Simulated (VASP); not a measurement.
A run of VASP 6.6.1 is set up as follows.

File INCAR:

```
PREC     = Accurate       # precision mode
ENCUT    = 520            # plane-wave cutoff, eV
EDIFF    = 1E-7           # SCF threshold, eV
ISMEAR   = -1             # smearing method
SIGMA    = 0.05           # smearing width, eV
LREAL    = False          # projectors in reciprocal space
LASPH    = True           # aspherical terms in the spheres
NELM     = 60             # most SCF steps
ALGO     = Normal         # electronic algorithm
ISIF     = 2              # what is computed and relaxed
LWAVE    = False          # write WAVECAR
LCHARG   = False          # write CHGCAR
GGA      = PE             # functional
NBANDS   = 20             # bands
```

File KPOINTS:

```
regular mesh
0
Gamma
  14 14 8
```

File POSCAR:

```
In
1.0
    3.3665953807      0.0000000000      0.0000000000
   -1.6832976903      2.9155571240      0.0000000000
    0.0000000000      0.0000000000      5.6499333663
In
2
Direct
    0.3333333333      0.6666666667      0.2500000000
    0.6666666667      0.3333333333      0.7500000000
```

Potentials or basis: VASP PAW PBE potentials, release 64 (In_d).

The run is started by

```bash
$ cat potpaw_PBE.64/In_d/POTCAR > POTCAR
$ mpirun -np 1 vasp_std > vasp.out
```

**Question.** Predict the pressure.

**Answer.** 0.0 GPa.

**Question.** Estimate the band gap on the k mesh.

**Answer.** Zero (bands 13 and 14 overlap by 5.75 eV).

Caveat: spin-orbit coupling is left out, which moves the levels of the heavy elements.

Time and hardware: the PBE single point behind this (2 atoms in its input) took 51 s (wall time) on one MPI rank of AMD EPYC 9R45 (Zen 5). The host was shared, so the time is rough.
